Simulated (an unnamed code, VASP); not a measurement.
**Two plane-wave programs on YCdC4N4**

```
Y Cd C N
1.0
     6.54780    0.00000    0.00000
     0.00000    6.54780    0.00000
     0.00000    0.00000    6.54780
Y Cd C N
1 1 4 4
Direct
  0.50000 0.50000 0.50000
  0.00000 0.00000 0.00000
  0.19603 0.19603 0.19603
  0.19603 0.80397 0.80397
  0.80397 0.19603 0.80397
  0.80397 0.80397 0.19603
  0.29978 0.29978 0.29978
  0.29978 0.70022 0.70022
  0.70022 0.29978 0.70022
  0.70022 0.70022 0.29978
```

Alike in both runs: functional PBE; k mesh 4 × 4 × 4; occupations gaussian, width 0.1 eV; no spin polarisation.

The unnamed code relaxed the structure, and its values are those at the end. VASP's run is a single point on that final structure, the one shown.

```csv
,VASP,unnamed code
version,VASP 6.6.1,unnamed code
potentials or method,"VASP PAW PBE potentials, release 64 (Y_sv, Cd, C, N)","scalar-relativistic, plane waves, PAW"
plane-wave cutoff (eV),520,420
valence electrons in the cell,59,67
```

|  | VASP | unnamed code | unnamed code less VASP |
| --- | --- | --- | --- |
| gap on the k mesh at the Fermi level (eV) | none | none | - |
| pressure (GPa) | 0.4 | 0.1 | -0.32 |
| rms of the force components (eV/Å) | 0.172 | 0.004 | -0.1682 |

A gap of «none» marks a metal or a gap that the smearing closes. One of these differences is far larger than is usual between the two programs; its cause wasn't traced. VASP's potentials hold 59 valence electrons a cell and the unnamed code's 67, so a difference there can come from the potentials and not from the codes.

Noted on VASP's run: the standard files for N, O and F lose accuracy on very short bonds.

How long it took:

- unnamed code: 37 s of wall time on 1 thread of an Intel Xeon 6975P-C (Granite Rapids), started by `dft run input.yaml --threads 1 --pin off --max-ram 2560MiB --backend cpu --events-out ev --progress --plain --runs-dir out`.

Each run was timed once on a shared host, so it is rough. The unnamed code's time covers its whole relaxation, of 7 steps. The unnamed code was a development build.
